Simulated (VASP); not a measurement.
The system is NaF.

```xyz
4
Lattice="3.3840 0.0000 0.0000 -1.6920 2.9306 0.0000 0.0000 0.0000 4.2297" Properties=species:S:1:pos:R:3 pbc="T T T"
Na    0.0000    1.9537    1.0574
Na    1.6920    0.9769    3.1723
F     1.6920    0.9769    1.0574
F     0.0000    1.9537    3.1723
```

| Property | Result |
| --- | --- |
| Program | VASP 6.6.1 |
| Task | relaxation of cell and atoms |
| Functional | PBE |
| Potentials or basis | VASP PAW PBE potentials, release 64 (Na_pv, F) |
| Cutoff | 600 eV |
| k mesh | 12 × 12 × 6 |
| Occupations | fermi-dirac, width 0.02 eV |
| Spin | no spin polarisation |

At the start: pressure 37.1 GPa; volume 10.49 Å³/atom.

Problem. Where does the relaxation end?

Solution. Over 11 steps the energy falls by 412.7 meV/atom and the volume is 15.26 Å³/atom (+45.5 %); space group P6_3/mmc (No. 194, to 0.1 Å) before and after.

The path:
```
step  energy change (eV)  largest force (eV/Å)  pressure (GPa)  volume (Å³)
   1              0.0000                0.0000           37.09        41.95
   2             -1.6315                0.0000            2.33        58.45
   3             -1.6283                0.0000           -2.32        64.04
   4             -1.6506                0.0000           -0.07        61.11
   5             -1.6502                0.0000            0.33        60.68
   6             -1.6502                0.0000            0.33        60.67
   7             -1.6503                0.0000            0.33        60.64
   8             -1.6504                0.0000            0.30        60.68
   9             -1.6505                0.0000            0.18        60.78
  10             -1.6507                0.0000            0.04        60.98
  11             -1.6507                0.0000           -0.03        61.04
```

Final structure:
```
Na F
1.0
     3.89476    0.00000    0.00000
    -1.94738    3.37296    0.00000
     0.00000    0.00000    4.64677
Na F
2 2
Cartesian
  0.0000 2.2486 1.1617
  1.9474 1.1243 3.4851
  1.9474 1.1243 1.1617
  0.0000 2.2486 3.4851
```

Caveat: the volume moved by over 15 % at a fixed basis, so the end points are rough.

Time and hardware: the PBE cell relaxation behind this (4 atoms in its input) took 4.2 min of wall time on one MPI rank of Intel Xeon Platinum 8488C (Sapphire Rapids). The command was `mpirun -np 1 vasp_std > vasp.out`. The host was shared, so the time is rough.
